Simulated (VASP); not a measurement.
Runs of VASP 6.6.1 on K2Pt. The structure is that of space group Fm-3m (No. 225), or close to it. The cells are those of the table. 

```csv
cell,gap on the mesh (eV),pressure (GPa)
"a = 5.308, b = 5.308, c = 5.268 Å, angles 60.3, 60.3, 59.5°, 3 atoms",1.36,-1.4
"a = 5.187 Å, angles 60.0°, 3 atoms",1.48,(b)
"a = 5.268, b = 5.268, c = 5.187 Å, angles 60.5, 60.5, 59.0°, 3 atoms",1.41,(c)
"a = 5.308, b = 5.308, c = 5.348 Å, angles 59.8, 59.8, 60.5°, 3 atoms",1.34,(a)
```

Alike in all rows: task single point; level LDA; potentials or basis VASP PAW LDA potentials, release 64 (K_sv, Pt); no spin polarisation; k mesh 6 × 6 × 6; cutoff (eV) 500; smearing gaussian 0.05 eV.

Question: Estimate the missing entries.

Answer: (a) -1.6; (b) -0.4; (c) -0.9.

Caveats: spin-orbit coupling is left out, which moves the levels of the heavy elements.

A k mesh can miss the band edges, and the runs leave out spin-orbit coupling on Pt.

Run times: 4 timed runs behind this (LDA single point; inputs of 3 atoms) took 22 to 92 s of wall time each, on one MPI rank of Intel Xeon 8481C. Launch command: `mpirun -np 1 vasp_std > vasp.out`. The hosts were shared with other jobs.
